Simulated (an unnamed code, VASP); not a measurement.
**LiH: VASP beside the unnamed code**

```
Li H
1.0
     1.98957   -1.98957    0.00000
     1.98957    0.00000   -1.98957
     8.39130    8.39130    8.39130
Li H
6 6
Direct
  0.00000 0.00000 0.35565
  0.33333 0.33333 0.19758
  0.66667 0.66667 0.51372
  0.00000 0.00000 0.82985
  0.33333 0.33333 0.67178
  0.66667 0.66667 0.03952
  0.66667 0.66667 0.27662
  0.00000 0.00000 0.11855
  0.33333 0.33333 0.43468
  0.66667 0.66667 0.75081
  0.00000 0.00000 0.59275
  0.33333 0.33333 0.90888
```

Alike in both runs: task single point; functional PBEsol; k mesh 9 × 9 × 2; occupations gaussian, width 0.05 eV; no spin polarisation.

```csv
,VASP,unnamed code
version,VASP 6.6.1,unnamed code
potentials or method,"VASP PAW PBE potentials, release 64 (Li_sv, H)","scalar-relativistic, plane waves, PAW"
plane-wave cutoff (eV),520,420
valence electrons in the cell,24,24
```

```csv
,VASP,unnamed code,unnamed code less VASP
gap on the k mesh at the Fermi level (eV),2.10,2.10,-0.003
least direct gap on the mesh (eV),2.10,2.10,-0.003
rms of the force components (eV/Å),0.250,0.249,-0.0008
```

VASP's potentials were made for PBE, not for PBEsol. Atom by atom the forces differ by 0.001 eV/Å (rms over components). The functional is the same, so the differences come from potentials, cutoffs and numerics.

Noted on VASP's run: the cutoff is under 1.25 times that of the potentials, so the pressure is a little rough.

Run times:

|  | VASP | unnamed code |
| --- | --- | --- |
| wall time | not given | 2 s |
| run on | 1 core | 2 threads |
| processor | Intel Xeon Platinum 8488C (Sapphire Rapids) | Intel Xeon at 2.6 GHz (Ice Lake) |
| launch command | `mpirun -np 1 vasp_std > vasp.out` | `dft run input.yaml --threads 2 --pin off --max-ram 5120MiB --backend cpu --events-out ev --progress --plain --runs-dir out` |

Each time is that of a single run on a shared host, so it is rough. A run may also have computed things that aren't shown. The unnamed code was a development build.
